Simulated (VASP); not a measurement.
# Si2Ge2H in VASP: further runs

The runs below take Si2Ge2H through single point, with PBE.

Everything below comes from runs of VASP 6.6.1. Logs are shortened: lines on timing, memory, paths and dates and some standing lists are left out, and cuts for length are marked.

## (1) The cell of the first run

The cell holds a wire or tube with vacuum around it, 20 atoms: a = 25.400 Å, b = 9.900 Å, c = 6.829 Å, α = 90.00°, β = 90.00°, γ = 90.00°.

## (2) Single point, PBE

INCAR reads:

```
PREC     = Accurate       # precision mode
ENCUT    = 520            # plane-wave cutoff, eV
EDIFF    = 1E-6           # SCF threshold, eV
ISMEAR   = 0              # smearing method
SIGMA    = 0.05           # smearing width, eV
LREAL    = Auto         
LASPH    = T              # aspherical terms in the spheres
NELM     = 100            # most SCF steps
ALGO     = Normal         # electronic algorithm
ISIF     = 2              # what is computed and relaxed
LWAVE    = F              # write WAVECAR
LCHARG   = F              # write CHGCAR
GGA      = PE             # functional
NBANDS   = 90             # bands
```

KPOINTS reads:

```
regular mesh
0
Gamma
  1 1 8
```

POSCAR reads:

```
Si2Ge2H
1.0
   25.4000000000      0.0000000000      0.0000000000
    0.0000000000      9.9000000000      0.0000000000
    0.0000000000      0.0000000000      6.8293676362
Si Ge H
8 8 4
Direct
    0.6937614684      0.4693667363      0.3336952101
    0.7695814360      0.4695524215      0.8379542566
    0.5386676888      0.4702188224      0.3336724197
    0.6163295620      0.4711765973      0.8328168199
    0.3836704380      0.4711765973      0.3328168199
    0.4613323112      0.4702188224      0.8336724197
    0.2304185640      0.4695524215      0.3379542566
    0.3062385316      0.4693667363      0.8336952101
    0.7693378057      0.5293377412      0.1614497065
    0.6164438513      0.5275137463      0.1668342257
    0.6937230575      0.5295768570      0.6668927147
    0.4613476328      0.5297902412      0.1661203214
    0.5386523672      0.5297902412      0.6661203214
    0.3062769425      0.5295768570      0.1668927147
    0.3835561487      0.5275137463      0.6668342257
    0.2306621943      0.5293377412      0.6614497065
    0.8196458711      0.5037456019      0.7312235973
    0.1803541289      0.5037456019      0.2312235973
    0.8212858082      0.4984763682      0.2728892372
    0.1787141918      0.4984763682      0.7728892372
```

Potentials or basis: VASP PAW PBE potentials, release 64 (Si, Ge_d, H).

Run with:

```sh
$ cat potpaw_PBE.64/Si/POTCAR potpaw_PBE.64/Ge_d/POTCAR potpaw_PBE.64/H/POTCAR > POTCAR
$ mpirun -np 1 vasp_std > vasp.out
```

OUTCAR:

```text
PREC = Accurate
   ENCUT = 520
   EDIFF = 1E-6
   ISMEAR = 0
   LREAL = Auto
   LASPH = T
   NELM = 100
   ISIF = 2
   GGA = PE

 ion  position               nearest neighbor table
   1  0.694  0.469  0.334-   9 2.33  10 2.34  11 2.35
   2  0.770  0.470  0.838-  17 1.50   9 2.29  11 2.33
   3  0.539  0.470  0.334-  13 2.35  12 2.35  10 2.35
   4  0.616  0.471  0.833-  11 2.34  10 2.35  13 2.35
   5  0.384  0.471  0.333-  14 2.34  15 2.35  12 2.35
   6  0.461  0.470  0.834-  12 2.35  13 2.35  15 2.35
[... 8 lines left out ...]
  15  0.384  0.528  0.667-   8 2.34   5 2.35   6 2.35
  16  0.231  0.529  0.661-  20 1.55   7 2.29   8 2.33
  17  0.820  0.504  0.731-   2 1.50
  18  0.180  0.504  0.231-   7 1.50
  19  0.821  0.498  0.273-   9 1.55
  20  0.179  0.498  0.773-  16 1.55

  LATTYP: Found a simple orthorhombic cell.
 ALAT       =     6.8293676362
 B/A-ratio  =     1.4496217699
 C/A-ratio  =     3.7192316116

  Lattice vectors:

 A1 = (   0.0000000000,   0.0000000000,  -6.8293676362)
 A2 = (   0.0000000000,   9.9000000000,   0.0000000000)
 A3 = (  25.4000000000,   0.0000000000,   0.0000000000)

Analysis of symmetry for initial positions (statically):
=====================================================================
 Subroutine PRICEL returns:
 Original cell was already a primitive cell.

 Routine SETGRP: Setting up the symmetry group for a
 simple orthorhombic supercell.

 Subroutine GETGRP returns: Found  2 space group operations
 (whereof  1 operations were pure point group operations)
 out of a pool of  8 trial point group operations.

The static configuration has the point symmetry C_1 .
 The point group associated with its full space group is C_1h.

Analysis of symmetry for dynamics (positions and initial velocities):
=====================================================================
 Subroutine PRICEL returns:
 Original cell was already a primitive cell.

 Routine SETGRP: Setting up the symmetry group for a
 simple orthorhombic supercell.

 Subroutine GETGRP returns: Found  2 space group operations
 (whereof  1 operations were pure point group operations)
 out of a pool of  8 trial point group operations.

The dynamic configuration has the point symmetry C_1 .
 The point group associated with its full space group is C_1h.

 Subroutine INISYM returns: Found  2 space group operations
 (whereof  1 operations are pure point group operations),
 and found     1 'primitive' translations

----------------------------------------------------------------------------------------

                                     Primitive cell

  volume of cell :    1717.3128

  direct lattice vectors                    reciprocal lattice vectors
    25.400000000  0.000000000  0.000000000     0.039370079  0.000000000  0.000000000
     0.000000000  9.900000000  0.000000000     0.000000000  0.101010101  0.000000000
     0.000000000  0.000000000  6.829367636     0.000000000  0.000000000  0.146426441

  length of vectors
    25.400000000  9.900000000  6.829367636     0.039370079  0.101010101  0.146426441

  position of ions in fractional coordinates (direct lattice)
     0.693761468  0.469366736  0.333695210
     0.769581436  0.469552421  0.837954257
     0.538667689  0.470218822  0.333672420
     0.616329562  0.471176597  0.832816820
     0.383670438  0.471176597  0.332816820
     0.461332311  0.470218822  0.833672420
[... 12 lines left out ...]
     0.821285808  0.498476368  0.272889237
     0.178714192  0.498476368  0.772889237

  ion indices of the primitive-cell ions
   primitive index   ion index
                 1           1
                 2           2
                 3           3
                 4           4
                 5           5
                 6           6
[... 12 lines left out ...]
                19          19
                20          20

----------------------------------------------------------------------------------------

 KPOINTS: regular mesh

Automatic generation of k-mesh.
 Grid dimensions read from file:
 generate k-points for:    1    1    8

 Generating k-lattice:

  Cartesian coordinates                     Fractional coordinates (reciprocal lattice)
     0.039370079  0.000000000  0.000000000     1.000000000  0.000000000  0.000000000
     0.000000000  0.101010101  0.000000000     0.000000000  1.000000000  0.000000000
     0.000000000  0.000000000  0.018303305     0.000000000  0.000000000  0.125000000

  Length of vectors
     0.039370079  0.101010101  0.018303305

  Shift w.r.t. Gamma in fractional coordinates (k-lattice)
     0.000000000  0.000000000  0.000000000

 Subroutine IBZKPT returns following result:
 ===========================================

 Found      5 irreducible k-points:

 Following reciprocal coordinates:
            Coordinates               Weight
  0.000000  0.000000  0.000000      1.000000
  0.000000  0.000000  0.125000      2.000000
  0.000000  0.000000  0.250000      2.000000
  0.000000  0.000000  0.375000      2.000000
  0.000000  0.000000  0.500000      1.000000
   k-points           NKPTS =      5   k-points in BZ     NKDIM =      5   number of bands    NBANDS=     90
   number of dos      NEDOS =    301   number of ions     NIONS =     20
   total plane-waves  NPLWV = 829440
   dimension x,y,z NGX =   192 NGY =   80 NGZ =   54
   dimension x,y,z NGXF=   384 NGYF=  160 NGZF=  108
   ions per type =               8   8   4
   NGX,Y,Z   is equivalent  to a cutoff of  12.57, 13.43, 13.15 a.u.
   NGXF,Y,Z  is equivalent  to a cutoff of  25.13, 26.87, 26.29 a.u.
 SYSTEM =  unknown system
   PREC   = accura    normal or accurate (medium, high low for compatibility)
   ISTART =      0    job   : 0-new  1-cont  2-samecut
   ICHARG =      2    charge: 1-file 2-atom 10-const
   ISPIN  =      1    spin polarized calculation?
   LNONCOLLINEAR =      F non collinear calculations
   LSORBIT =      F    spin-orbit coupling
   LASPH  =      T    aspherical Exc in radial PAW
   ENCUT  =  520.0 eV  38.22 Ry    6.18 a.u.  47.23 18.41 12.70*2*pi/ulx,y,z
   NELM   =    100;   NELMIN=  2; NELMDL= -5     # of ELM steps
   EDIFF  = 0.1E-05   stopping-criterion for ELM
   LREAL  =      T    real-space projection
   EDIFFG = 0.1E-04   stopping-criterion for IOM
   NSW    =      0    number of steps for IOM
   IBRION =     -1    ionic relax: 0-MD 1-quasi-New 2-CG
   NFREE  =      0    steps in history (QN), initial steepest desc. (CG)
   ISIF   =      2    stress and relaxation
   ISYM   =      2    0-nonsym 1-usesym 2-fastsym
   POTIM  = 0.5000    time-step for ionic-motion
   TEBEG  =    0.0;   TEEND  =   0.0 temperature during run
   PSTRESS=    0.0 pullay stress
   NELECT =     148.0000    total number of electrons
   NUPDOWN=      -1.0000    fix difference up-down
   EMIN   =  10.00;   EMAX   =-10.00  energy-range for DOS
   EFERMI =   0.00;   METHOD = LEGACY
   ISMEAR =     0;   SIGMA  =   0.05  broadening in eV -4-tet -1-fermi 0-gaus
   EFERMI_NEDOS =   21; number of points for ismear=-14 and -15
   IALGO  =     38    algorithm
   IMIX   =      4    mixing-type and parameters
     AMIX     =   0.40;   BMIX     =  1.00
     AMIX_MAG =   1.60;   BMIX_MAG =  1.00
  volume/ion in A,a.u.               =      85.87       579.45
  Fermi-wavevector in a.u.,A,eV,Ry     =   0.723123  1.366505  7.114583  0.522907
  Thomas-Fermi vector in A             =   1.813260
   LORBIT       =      0    0 simple, 1 ext, 2 COOP (PROOUT), +10 PAW based schemes
   GGA     = PE    functional components
   LHFCALC =     F    Hartree Fock is set to
   AEXX    =    0.0000 exact exchange contribution
   IVDW    =     0    specifies the selected vdW correction
   LEPSILON=     F    determine dielectric tensor
   LRPA    =     F    only Hartree local field effects (RPA)
 non-spin polarized calculation
 Gauss-broadening in eV      SIGMA  =   0.05
  energy-cutoff  :      520.00
  volume of cell :     1717.31
 maximum number of plane-waves:     46303
 NGX is ok and might be reduce to   192
   NGX = 95   NGY = 37   NGZ = 25

 number of electron     147.9999980 magnetization

 Free energy of the ion-electron system (eV)
  ---------------------------------------------------
  ext. energy  EPLUGINS =         0.00000000
  ---------------------------------------------------
  free energy    TOTEN  =       -82.32540862 eV

  energy without entropy =      -82.32018608  energy(sigma->0) =      -82.32279735

 E-fermi :  -2.4810     XC(G=0):  -3.1178

 val. band max:       -2.5084134300   @ k =   0.0000   0.0000   0.0000
 cond. band min:      -2.4536064634   @ k =   0.0000   0.0000   0.0000
 fundamental gap:      0.0548069666
 Fermi energy:        -2.4810099467

 k-point     1 :       0.0000    0.0000    0.0000
  band No.  band energies     occupation
      1     -26.9181      2.00000
      2     -26.9181      2.00000
      3     -26.9026      2.00000
      4     -26.9017      2.00000
      5     -26.8973      2.00000
      6     -26.8973      2.00000
[... 78 lines left out ...]
     85       0.1757      0.00000
     86       0.6691      0.00000

 k-point     2 :       0.0000    0.0000    0.1250
  band No.  band energies     occupation
      1     -26.9181      2.00000
      2     -26.9181      2.00000
      3     -26.9024      2.00000
      4     -26.9016      2.00000
      5     -26.8974      2.00000
      6     -26.8973      2.00000
[... 78 lines left out ...]
     85       0.0269      0.00000
     86       0.2103      0.00000

 k-point     3 :       0.0000    0.0000    0.2500
  band No.  band energies     occupation
      1     -26.9180      2.00000
      2     -26.9180      2.00000
      3     -26.9021      2.00000
      4     -26.9015      2.00000
      5     -26.8974      2.00000
      6     -26.8973      2.00000
[... 78 lines left out ...]
     85      -0.0164      0.00000
     86       0.0294      0.00000

 k-point     4 :       0.0000    0.0000    0.3750
  band No.  band energies     occupation
      1     -26.9180      2.00000
      2     -26.9180      2.00000
      3     -26.9017      2.00000
      4     -26.9014      2.00000
      5     -26.8974      2.00000
      6     -26.8973      2.00000
[... 78 lines left out ...]
     85      -0.0893      0.00000
     86      -0.0165      0.00000

 k-point     5 :       0.0000    0.0000    0.5000
  band No.  band energies     occupation
      1     -26.9180      2.00000
      2     -26.9180      2.00000
      3     -26.9015      2.00000
      4     -26.9015      2.00000
      5     -26.8973      2.00000
      6     -26.8973      2.00000
[... 78 lines left out ...]
     85      -0.0854      0.00000
     86      -0.0854      0.00000
 [bands above 86 left out]

------------------------ aborting loop because EDIFF is reached ----------------------------------------

  FORCE on cell =-STRESS in cart. coord.  units (eV):
  Direction    XX          YY          ZZ          XY          YZ          ZX
  --------------------------------------------------------------------------------------
  -------------------------------------------------------------------------------------
  Total       -0.3762668     -0.0004455     -0.3135084      0.0000000      0.0131507      0.0000000
  in kB       -0.3510404     -0.0004156     -0.2924895      0.0000000      0.0122690      0.0000000
  external PRESSURE =      -0.2146485 kB  Pullay stress =       0.0000000 kB

 VOLUME and BASIS-vectors are now :
 -----------------------------------------------------------------------------
  energy-cutoff  :      520.00
  volume of cell :     1717.31
      direct lattice vectors                 reciprocal lattice vectors
    25.400000000  0.000000000  0.000000000     0.039370079  0.000000000  0.000000000
     0.000000000  9.900000000  0.000000000     0.000000000  0.101010101  0.000000000
     0.000000000  0.000000000  6.829367636     0.000000000  0.000000000  0.146426441

 POSITION                                       TOTAL-FORCE (eV/Angst)
 -----------------------------------------------------------------------------------
     17.62154      4.64673      2.27893         0.003187      0.011259     -0.002784
     19.54737      4.64857      5.72270         0.006395      0.007475     -0.003033
     13.68216      4.65517      2.27877        -0.003619      0.006974     -0.000933
     15.65477      4.66465      5.68761         0.002369      0.003761      0.000377
      9.74523      4.66465      2.27293        -0.002369      0.003761      0.000377
     11.71784      4.65517      5.69346         0.003619      0.006974     -0.000933
[... 12 lines left out ...]
     20.86066      4.93492      1.86366        -0.024969      0.008849     -0.014137
      4.53934      4.93492      5.27834         0.024969      0.008849     -0.014137
 -----------------------------------------------------------------------------------
    total drift:                                0.000000      0.005004     -0.000484

  FREE ENERGIE OF THE ION-ELECTRON SYSTEM (eV)
  ---------------------------------------------------
  free  energy   TOTEN  =       -82.3254086171 eV

  energy  without entropy=      -82.3201860798  energy(sigma->0) =      -82.32279735
```

Run time: 20 min. Hardware: 1 thread of Intel Xeon 6975P-C (Granite Rapids), shared host; peak memory 1.8 GiB.

What came out:

```yaml
Free_energy: -82.3254 eV
Largest_force: 0.030 eV/Å
Band_gap_on_the_k_mesh: 0.05 eV
```

Forces in eV/Å, atoms in the order of the input:
```
Si   0.003  0.011 -0.003
Si   0.006  0.007 -0.003
Si  -0.004  0.007 -0.001
Si   0.002  0.004  0.000
Si  -0.002  0.004  0.000
Si   0.004  0.007 -0.001
Si  -0.006  0.007 -0.003
Si  -0.003  0.011 -0.003
Ge   0.013 -0.014  0.012
Ge  -0.001 -0.003  0.002
Ge   0.002 -0.010  0.001
Ge   0.001 -0.008  0.001
Ge  -0.001 -0.008  0.001
Ge  -0.002 -0.010  0.001
Ge   0.001 -0.003  0.002
Ge  -0.013 -0.014  0.012
H   -0.012 -0.004  0.006
H    0.012 -0.004  0.006
H   -0.025  0.009 -0.014
H    0.025  0.009 -0.014
```

[end of part 1 of 2]
